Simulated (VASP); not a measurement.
Wanted: the native input for a VASP 6.6.1 run.

| Property | Result |
| --- | --- |
| Task | relaxation of the atoms |
| Functional | PBE |
| Potentials or basis | VASP PAW PBE potentials, release 64 (Te, Mo_sv) |
| Cutoff | 520 eV |
| k mesh | 9 × 9 × 1 |
| Occupations | gaussian, width 0.05 eV |
| Spin | no spin polarisation |
| Dipole correction | yes |
| Atoms held fixed (from 0) | [0, 1, 2, 6] |
| Further INCAR settings | ALGO = Normal; EDIFF = 1e-06; IBRION = 2; EDIFFG = -0.04; NSW = 60 |

The structure of Te2Mo lies in POSCAR:

```
Te2Mo
1.0
    3.5181997500      0.0000000000      0.0000000000
   -1.7590998800      3.0468503600      0.0000000000
    0.0000000000      0.0000000000     34.5787886060
Te Mo
6 3
Selective dynamics
Direct
    0.6666666700      0.3333333300      0.2458154361  F F F
    0.6666666700      0.3333333300      0.3500755577  F F F
    0.3333333300      0.6666666700      0.4478699392  F F F
    0.3333333300      0.6666666700      0.5521300608  T T T
    0.6666666700      0.3333333300      0.6499244423  T T T
    0.6666666700      0.3333333300      0.7541845639  T T T
    0.3333333300      0.6666666700      0.2979454969  F F F
    0.6666666700      0.3333333300      0.5000000000  T T T
    0.3333333300      0.6666666700      0.7020545031  T T T
```

These files were run (other wordings do the same):

INCAR

```
SYSTEM = Te2Mo
PREC = Accurate ; ENCUT = 520
EDIFF = 1E-6 ; ISMEAR = 0
SIGMA = 0.05 ; LREAL = .False.
LASPH = .True. ; NELM = 60
ALGO = Normal ; ISIF = 2
LWAVE = .False. ; LCHARG = .False.
LDIPOL = .True. ; IDIPOL = 3
DIPOL = 0.5 0.5 0.500 ; GGA = PE
IBRION = 2 ; NSW = 60
EDIFFG = -0.04 ; KPAR = 2
```

KPOINTS

```
Automatic mesh
0
Gamma
  9 9 1
  0 0 0
```

Potentials or basis: VASP PAW PBE potentials, release 64 (Te, Mo_sv).

Run with:

```sh
$ cat potpaw_PBE.64/Te/POTCAR potpaw_PBE.64/Mo_sv/POTCAR > POTCAR
$ mpirun -np 2 vasp_std > vasp.out
```

Results of the run:

The energy gained by relaxing is 4.7 meV/atom. The ionic steps are 25. The band gap on the k mesh is 1.01 eV (least direct gap 1.06 eV).

Caveat: spin-orbit coupling is left out, which moves the levels of the heavy elements.

Wall time 49 min on 2 MPI ranks on Intel(R) Xeon(R) Platinum 8259CL CPU @ 2.50GHz (Skylake/Cascade Lake), on a shared host, peak memory 0.6 GiB a rank.
